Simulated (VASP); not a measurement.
# NdZrS2 (P-6m2) in VASP: notebook

The runs below take NdZrS2 through single point, with PBE.

Everything below comes from runs of VASP 6.6.1. Logs are shortened: lines on timing, memory, paths and dates and some standing lists are left out, and cuts for length are marked.

### Step 1. The cell of the first run

Symmetry: P-6m2, No. 187, hexagonal system. The conventional cell has a = 3.666 Å, b = 3.666 Å, c = 7.365 Å, α = 90.00°, β = 90.00°, γ = 120.00°. Within 3.9 Å of Nd (site symmetry -6m2) lie 6 S at 2.94 Å and 6 Nd at 3.67 Å and 2 Zr at 3.68 Å. Zr (site symmetry -6m2) has 6 S at 2.68 Å within 3.5 Å. Within 3.5 Å of S (site symmetry 3m) lie 3 Zr at 2.68 Å and 3 Nd at 2.94 Å and 1 S at 3.27 Å.

### Step 2. Single point, PBE (21.43 Å³/atom)

The input, INCAR:

```
SYSTEM = NdZrS2
PREC = Accurate
ENCUT = 500
EDIFF = 1E-6
ISMEAR = 0
SIGMA = 0.1
LREAL = .FALSE.
LASPH = .TRUE.
NELM = 200
ALGO = Normal
ISIF = 2
LWAVE = .FALSE.
LCHARG = .FALSE.
GGA = PE
NBANDS = 26
GGA_COMPAT = .FALSE.
LMAXMIX = 6
```

The input, KPOINTS:

```
regular mesh
0
G
  12 12 6
  0 0 0
```

The input, POSCAR:

```
NdZrS2
1.0
    3.6662489056      0.0000000000      0.0000000000
   -1.8331244528      3.1750646888      0.0000000000
    0.0000000000      0.0000000000      7.3649669531
Nd Zr S
1 1 2
Direct
    0.6666666667      0.3333333333      0.5000000000
    0.6666666667      0.3333333333      0.0000000000
    0.3333333333      0.6666666667      0.2221586628
    0.3333333333      0.6666666667      0.7778413372
```

Potentials or basis: VASP PAW PBE potentials, release 64 (Nd_3, Zr_sv, S), 4f in core.

Command:

```sh
$ cat potpaw_PBE.64/Nd_3/POTCAR potpaw_PBE.64/Zr_sv/POTCAR potpaw_PBE.64/S/POTCAR > POTCAR
$ mpirun -np 1 vasp_std > vasp.out
```

OUTCAR:

```text
SYSTEM = NdZrS2
   PREC = Accurate
   ENCUT = 500
   EDIFF = 1E-6
   ISMEAR = 0
   LREAL = .FALSE.
   LASPH = .TRUE.
   NELM = 200
   ISIF = 2
   GGA = PE

 ion  position               nearest neighbor table
   1  0.667  0.333  0.500-   3 2.94   4 2.94   3 2.94   4 2.94   3 2.94   4 2.94   2 3.68   2 3.68

   2  0.667  0.333  0.000-   3 2.68   4 2.68   3 2.68   4 2.68   3 2.68   4 2.68   1 3.68   1 3.68

   3  0.333  0.667  0.222-   2 2.68   2 2.68   2 2.68   1 2.94   1 2.94   1 2.94
   4  0.333  0.667  0.778-   2 2.68   2 2.68   2 2.68   1 2.94   1 2.94   1 2.94

  LATTYP: Found a hexagonal cell.
 ALAT       =     3.6662489056
 C/A-ratio  =     2.0088562296

  Lattice vectors:

 A1 = (   3.6662489056,   0.0000000000,   0.0000000000)
 A2 = (  -1.8331244528,   3.1750646888,   0.0000000000)
 A3 = (   0.0000000000,   0.0000000000,   7.3649669531)

Analysis of symmetry for initial positions (statically):
=====================================================================
 Subroutine PRICEL returns:
 Original cell was already a primitive cell.

 Routine SETGRP: Setting up the symmetry group for a
 hexagonal supercell.

 Subroutine GETGRP returns: Found 12 space group operations
 (whereof 12 operations were pure point group operations)
 out of a pool of 24 trial point group operations.

The static configuration has the point symmetry D_3h.

Analysis of symmetry for dynamics (positions and initial velocities):
=====================================================================
 Subroutine PRICEL returns:
 Original cell was already a primitive cell.

 Routine SETGRP: Setting up the symmetry group for a
 hexagonal supercell.

 Subroutine GETGRP returns: Found 12 space group operations
 (whereof 12 operations were pure point group operations)
 out of a pool of 24 trial point group operations.

The dynamic configuration has the point symmetry D_3h.

 Subroutine INISYM returns: Found 12 space group operations
 (whereof 12 operations are pure point group operations),
 and found     1 'primitive' translations

----------------------------------------------------------------------------------------

                                     Primitive cell

  volume of cell :      85.7325

  direct lattice vectors                    reciprocal lattice vectors
     3.666248906  0.000000000  0.000000000     0.272758349  0.157477106  0.000000000
    -1.833124453  3.175064689  0.000000000     0.000000000  0.314954213  0.000000000
     0.000000000  0.000000000  7.364966953     0.000000000  0.000000000  0.135777934

  length of vectors
     3.666248906  3.666248906  7.364966953     0.314954213  0.314954213  0.135777934

  position of ions in fractional coordinates (direct lattice)
     0.666666667  0.333333333  0.500000000
     0.666666667  0.333333333  0.000000000
     0.333333333  0.666666667  0.222158663
     0.333333333  0.666666667  0.777841337

  ion indices of the primitive-cell ions
   primitive index   ion index
                 1           1
                 2           2
                 3           3
                 4           4

----------------------------------------------------------------------------------------

 KPOINTS: regular mesh

Automatic generation of k-mesh.
 Grid dimensions read from file:
 generate k-points for:   12   12    6

 Generating k-lattice:

  Cartesian coordinates                     Fractional coordinates (reciprocal lattice)
     0.022729862  0.013123092  0.000000000     0.083333333 -0.000000000  0.000000000
     0.000000000  0.026246184  0.000000000     0.000000000  0.083333333  0.000000000
     0.000000000  0.000000000  0.022629656     0.000000000  0.000000000  0.166666667

  Length of vectors
     0.026246184  0.026246184  0.022629656

  Shift w.r.t. Gamma in fractional coordinates (k-lattice)
     0.000000000  0.000000000  0.000000000

 Subroutine IBZKPT returns following result:
 ===========================================

 Found     76 irreducible k-points:

 Following reciprocal coordinates:
            Coordinates               Weight
  0.000000  0.000000  0.000000      1.000000
  0.083333  0.000000  0.000000      6.000000
  0.166667 -0.000000  0.000000      6.000000
  0.250000  0.000000  0.000000      6.000000
  0.333333  0.000000  0.000000      6.000000
  0.416667  0.000000  0.000000      6.000000
[... 16 lines left out ...]
  0.250000  0.000000  0.166667     12.000000
  0.333333  0.000000  0.166667     12.000000
 [... further k-points ...]
   k-points           NKPTS =     76   k-points in BZ     NKDIM =     76   number of bands    NBANDS=     26
   number of dos      NEDOS =    301   number of ions     NIONS =      4
   total plane-waves  NPLWV =  42336
   dimension x,y,z NGX =    28 NGY =   28 NGZ =   54
   dimension x,y,z NGXF=    56 NGYF=   56 NGZF=  108
   ions per type =               1   1   2
   NGX,Y,Z   is equivalent  to a cutoff of  12.70, 12.70, 12.19 a.u.
   NGXF,Y,Z  is equivalent  to a cutoff of  25.39, 25.39, 24.38 a.u.
 SYSTEM =  NdZrS2
   PREC   = accura    normal or accurate (medium, high low for compatibility)
   ISTART =      0    job   : 0-new  1-cont  2-samecut
   ICHARG =      2    charge: 1-file 2-atom 10-const
   ISPIN  =      1    spin polarized calculation?
   LNONCOLLINEAR =      F non collinear calculations
   LSORBIT =      F    spin-orbit coupling
   LASPH  =      T    aspherical Exc in radial PAW
   ENCUT  =  500.0 eV  36.75 Ry    6.06 a.u.   6.68  6.68 13.43*2*pi/ulx,y,z
   NELM   =    200;   NELMIN=  2; NELMDL= -5     # of ELM steps
   EDIFF  = 0.1E-05   stopping-criterion for ELM
   LREAL  =      F    real-space projection
   EDIFFG = 0.1E-04   stopping-criterion for IOM
   NSW    =      0    number of steps for IOM
   IBRION =     -1    ionic relax: 0-MD 1-quasi-New 2-CG
   NFREE  =      0    steps in history (QN), initial steepest desc. (CG)
   ISIF   =      2    stress and relaxation
   ISYM   =      2    0-nonsym 1-usesym 2-fastsym
   POTIM  = 0.5000    time-step for ionic-motion
   TEBEG  =    0.0;   TEEND  =   0.0 temperature during run
   PSTRESS=    0.0 pullay stress
   NELECT =      35.0000    total number of electrons
   NUPDOWN=      -1.0000    fix difference up-down
   EMIN   =  10.00;   EMAX   =-10.00  energy-range for DOS
   EFERMI =   0.00;   METHOD = LEGACY
   ISMEAR =     0;   SIGMA  =   0.10  broadening in eV -4-tet -1-fermi 0-gaus
   EFERMI_NEDOS =   21; number of points for ismear=-14 and -15
   IALGO  =     38    algorithm
   IMIX   =      4    mixing-type and parameters
     AMIX     =   0.40;   BMIX     =  1.00
     AMIX_MAG =   1.60;   BMIX_MAG =  1.00
  volume/ion in A,a.u.               =      21.43       144.64
  Fermi-wavevector in a.u.,A,eV,Ry     =   1.214458  2.294992 20.067336  1.474908
  Thomas-Fermi vector in A             =   2.349877
   LORBIT       =      0    0 simple, 1 ext, 2 COOP (PROOUT), +10 PAW based schemes
   GGA     = PE    functional components
   LHFCALC =     F    Hartree Fock is set to
   AEXX    =    0.0000 exact exchange contribution
   IVDW    =     0    specifies the selected vdW correction
   LEPSILON=     F    determine dielectric tensor
   LRPA    =     F    only Hartree local field effects (RPA)
 non-spin polarized calculation
 Gauss-broadening in eV      SIGMA  =   0.10
  energy-cutoff  :      500.00
  volume of cell :       85.73
 maximum number of plane-waves:      2211
 NGX is ok and might be reduce to    28
   NGX = 13   NGY = 13   NGZ = 27

 number of electron      34.9999999 magnetization

 Free energy of the ion-electron system (eV)
  ---------------------------------------------------
  ext. energy  EPLUGINS =         0.00000000
  ---------------------------------------------------
  free energy    TOTEN  =       -28.20780616 eV

  energy without entropy =      -28.18965708  energy(sigma->0) =      -28.19873162

 E-fermi :   7.1501     XC(G=0): -10.6286

 val. band max:        7.1467622566   @ k =   0.3333   0.2500   0.1667
 cond. band min:       7.1621371299   @ k =   0.5000   0.0000   0.1667
 fundamental gap:      0.0153748733
 Fermi energy:         7.1501180115

 k-point     1 :       0.0000    0.0000    0.0000
  band No.  band energies     occupation
      1     -42.2670      2.00000
      2     -30.8907      2.00000
      3     -20.3754      2.00000
      4     -20.1985      2.00000
      5     -20.1985      2.00000
      6     -12.3346      2.00000
[... 18 lines left out ...]
     25      10.0605      0.00000
     26      10.6606      0.00000

 k-point     2 :       0.0833    0.0000    0.0000
  band No.  band energies     occupation
      1     -42.2658      2.00000
      2     -30.8848      2.00000
      3     -20.3716      2.00000
      4     -20.2154      2.00000
      5     -20.2022      2.00000
      6     -12.3160      2.00000
[... 18 lines left out ...]
     25      10.0778      0.00000
     26      10.6632      0.00000

 k-point     3 :       0.1667   -0.0000    0.0000
  band No.  band energies     occupation
      1     -42.2624      2.00000
      2     -30.8688      2.00000
      3     -20.3611      2.00000
      4     -20.2612      2.00000
      5     -20.2123      2.00000
      6     -12.2644      2.00000
[... 18 lines left out ...]
     25      10.5157      0.00000
     26      10.7737      0.00000

 k-point     4 :       0.2500    0.0000    0.0000
  band No.  band energies     occupation
      1     -42.2578      2.00000
      2     -30.8467      2.00000
      3     -20.3467      2.00000
      4     -20.3229      2.00000
      5     -20.2259      2.00000
      6     -12.1919      2.00000
[... 18 lines left out ...]
     25      10.8700      0.00000
     26      11.2566      0.00000
[... 496 lines left out ...]
      1     -42.2624      2.00000
      2     -30.8688      2.00000
      3     -20.3606      2.00000
      4     -20.2612      2.00000
      5     -20.2123      2.00000
      6     -12.2699      2.00000
[... 18 lines left out ...]
     25      10.3467      0.00000
     26      11.1071      0.00000

 k-point    23 :       0.2500    0.0000    0.1667
  band No.  band energies     occupation
      1     -42.2578      2.00000
      2     -30.8467      2.00000
      3     -20.3463      2.00000
      4     -20.3229      2.00000
      5     -20.2259      2.00000
      6     -12.1963      2.00000
[... 18 lines left out ...]
     25      10.7867      0.00000
     26      11.3862      0.00000

 k-point    24 :       0.3333    0.0000    0.1667
  band No.  band energies     occupation
      1     -42.2532      2.00000
      2     -30.8245      2.00000
      3     -20.3838      2.00000
      4     -20.3319      2.00000
      5     -20.2395      2.00000
      6     -12.3951      2.00000
[... 18 lines left out ...]
     25      11.2481      0.00000
     26      11.9346      0.00000

 [... further k-points ...]

------------------------ aborting loop because EDIFF is reached ----------------------------------------

  FORCE on cell =-STRESS in cart. coord.  units (eV):
  Direction    XX          YY          ZZ          XY          YZ          ZX
  --------------------------------------------------------------------------------------
  -------------------------------------------------------------------------------------
  Total       -1.4685826     -1.4685826     -1.4496037      0.0000000      0.0000000      0.0000000
  in kB      -27.4450256    -27.4450256    -27.0903451      0.0000000      0.0000000      0.0000000
  external PRESSURE =     -27.3267987 kB  Pullay stress =       0.0000000 kB

 VOLUME and BASIS-vectors are now :
 -----------------------------------------------------------------------------
  energy-cutoff  :      500.00
  volume of cell :       85.73
      direct lattice vectors                 reciprocal lattice vectors
     3.666248906  0.000000000  0.000000000     0.272758349  0.157477106  0.000000000
    -1.833124453  3.175064689  0.000000000     0.000000000  0.314954213  0.000000000
     0.000000000  0.000000000  7.364966953     0.000000000  0.000000000  0.135777934

 POSITION                                       TOTAL-FORCE (eV/Angst)
 -----------------------------------------------------------------------------------
      1.83312      1.05835      3.68248        -0.000000      0.000000      0.000000
      1.83312      1.05835      0.00000         0.000000      0.000000      0.000000
     -0.00000      2.11671      1.63619        -0.000000      0.000000      0.003478
     -0.00000      2.11671      5.72878        -0.000000     -0.000000     -0.003478
 -----------------------------------------------------------------------------------
    total drift:                               -0.000000      0.000000      0.000000

  FREE ENERGIE OF THE ION-ELECTRON SYSTEM (eV)
  ---------------------------------------------------
  free  energy   TOTEN  =       -28.2078061612 eV

  energy  without entropy=      -28.1896570795  energy(sigma->0) =      -28.19873162
```

Wall time 96 s (1 thread of Intel Xeon Platinum 8559C (Emerald Rapids), shared host); peak memory 0.3 GiB.

Results:

| Item | Value |
| --- | --- |
| Free energy | -28.2078 eV |
| Pressure | -2.7 GPa |
| Largest force | 0.003 eV/Å |
| Band gap on the k mesh | zero (an odd number of electrons rules out a gap without spin polarisation) |

Forces in eV/Å, atoms in the order of the input:
```
Nd   0.000  0.000  0.000
Zr   0.000  0.000  0.000
S    0.000  0.000  0.003
S    0.000  0.000 -0.003
```

Caveat: spin-orbit coupling is left out, which moves the levels of the heavy elements; the 4f electrons are frozen in the core, so they carry no moment and show no levels; the run has no spin polarisation. Spin polarisation is off, so any magnetic state and its effect on volume and gap are missing.

### Step 3. Single point, PBE (22.06 Å³/atom)

This run uses another cell than the first one, of 22.06 Å³/atom.

The input, INCAR:

```
PREC = Accurate ; ENCUT = 500
EDIFF = 1E-6 ; ISMEAR = 0
SIGMA = 0.1 ; LREAL = False
LASPH = True ; NELM = 200
ALGO = Normal ; ISIF = 2
LWAVE = False ; LCHARG = False
GGA = PE ; NBANDS = 26
GGA_COMPAT = False ; LMAXMIX = 6
```

The input, KPOINTS:

```
Automatic mesh
0
Gamma
  12 12 6
```

The input, POSCAR:

```
NdZrS2
1.0
    3.7053526270      0.0000000000      0.0000000000
   -1.8526763135      3.2089295050      0.0000000000
    0.0000000000      0.0000000000      7.4203475370
Nd Zr S
1 1 2
Direct
    0.6666666667      0.3333333333      0.5000000000
    0.6666666667      0.3333333333      0.0000000000
    0.3333333333      0.6666666667      0.2212586534
    0.3333333333      0.6666666667      0.7787413466
```

Potentials or basis: VASP PAW PBE potentials, release 64 (Nd_3, Zr_sv, S), 4f in core.

Command:

```sh
$ cat potpaw_PBE.64/Nd_3/POTCAR potpaw_PBE.64/Zr_sv/POTCAR potpaw_PBE.64/S/POTCAR > POTCAR
$ mpirun -np 1 vasp_std > vasp.out
```

OUTCAR:

```text
PREC = Accurate
   ENCUT = 500
   EDIFF = 1E-6
   ISMEAR = 0
   LREAL = False
   LASPH = True
   NELM = 200
   ISIF = 2
   GGA = PE

 ion  position               nearest neighbor table
   1  0.667  0.333  0.500-   3 2.98   4 2.98   3 2.98   4 2.98   3 2.98   4 2.98   2 3.71   2 3.71

   2  0.667  0.333  0.000-   3 2.70   4 2.70   3 2.70   4 2.70   3 2.70   4 2.70   1 3.71   1 3.71

   3  0.333  0.667  0.221-   2 2.70   2 2.70   2 2.70   1 2.98   1 2.98   1 2.98
   4  0.333  0.667  0.779-   2 2.70   2 2.70   2 2.70   1 2.98   1 2.98   1 2.98

  LATTYP: Found a hexagonal cell.
 ALAT       =     3.7053526270
 C/A-ratio  =     2.0026022579

  Lattice vectors:

 A1 = (   3.7053526270,   0.0000000000,   0.0000000000)
 A2 = (  -1.8526763135,   3.2089295050,   0.0000000000)
 A3 = (   0.0000000000,   0.0000000000,   7.4203475370)

Analysis of symmetry for initial positions (statically):
=====================================================================
 Subroutine PRICEL returns:
 Original cell was already a primitive cell.

 Routine SETGRP: Setting up the symmetry group for a
 hexagonal supercell.
[... 171 lines left out ...]

 E-fermi :   6.8850     XC(G=0): -10.4944

 val. band max:        6.8841578858   @ k =   0.3333   0.2500   0.1667
 cond. band min:       6.8918128866   @ k =   0.5000   0.0000   0.0000
 fundamental gap:      0.0076550008
 Fermi energy:         6.8850298340

 k-point     1 :       0.0000    0.0000    0.0000
  band No.  band energies     occupation
      1     -42.6155      2.00000
      2     -31.2392      2.00000
      3     -20.7011      2.00000
      4     -20.5471      2.00000
      5     -20.5471      2.00000
      6     -12.6282      2.00000
[... 685 lines left out ...]
     25      10.8537      0.00000
     26      11.4981      0.00000

 [... further k-points ...]

------------------------ aborting loop because EDIFF is reached ----------------------------------------

  FORCE on cell =-STRESS in cart. coord.  units (eV):
  Direction    XX          YY          ZZ          XY          YZ          ZX
  --------------------------------------------------------------------------------------
  -------------------------------------------------------------------------------------
  Total       -2.8129831     -2.8129831     -2.8000147      0.0000000      0.0000000      0.0000000
  in kB      -51.0815115    -51.0815115    -50.8460159      0.0000000      0.0000000      0.0000000
  external PRESSURE =     -51.0030129 kB  Pullay stress =       0.0000000 kB

 VOLUME and BASIS-vectors are now :
 -----------------------------------------------------------------------------
  energy-cutoff  :      500.00
  volume of cell :       88.23
      direct lattice vectors                 reciprocal lattice vectors
     3.705352627  0.000000000  0.000000000     0.269879847  0.155815202  0.000000000
    -1.852676313  3.208929505  0.000000000     0.000000000  0.311630405  0.000000000
     0.000000000  0.000000000  7.420347537     0.000000000  0.000000000  0.134764577

 POSITION                                       TOTAL-FORCE (eV/Angst)
 -----------------------------------------------------------------------------------
      1.85268      1.06964      3.71017        -0.000000      0.000000      0.000000
      1.85268      1.06964      0.00000         0.000000      0.000000      0.000000
     -0.00000      2.13929      1.64182        -0.000000      0.000000      0.003900
     -0.00000      2.13929      5.77853        -0.000000      0.000000     -0.003900
 -----------------------------------------------------------------------------------
    total drift:                               -0.000000      0.000000      0.000000

  FREE ENERGIE OF THE ION-ELECTRON SYSTEM (eV)
  ---------------------------------------------------
  free  energy   TOTEN  =       -28.1469997995 eV

  energy  without entropy=      -28.1281114808  energy(sigma->0) =      -28.13755564
```

Run time: 91 s. Hardware: 1 thread of Intel Xeon Platinum 8559C (Emerald Rapids), shared host; peak memory 0.31 GiB.

What came out:

| Property | Result |
| --- | --- |
| Free energy | -28.1470 eV |
| Pressure | -5.1 GPa |
| Largest force | 0.004 eV/Å |
| Band gap on the k mesh | zero (an odd number of electrons rules out a gap without spin polarisation) |

Forces in eV/Å, atoms in the order of the input:
```
Nd   0.000  0.000  0.000
Zr   0.000  0.000  0.000
S    0.000  0.000  0.004
S    0.000  0.000 -0.004
```

Caveat: the cell stands under tension; spin-orbit coupling is left out, which moves the levels of the heavy elements; the 4f electrons are frozen in the core, so they carry no moment and show no levels; the run has no spin polarisation. Spin polarisation is off, so any magnetic state and its effect on volume and gap are missing.
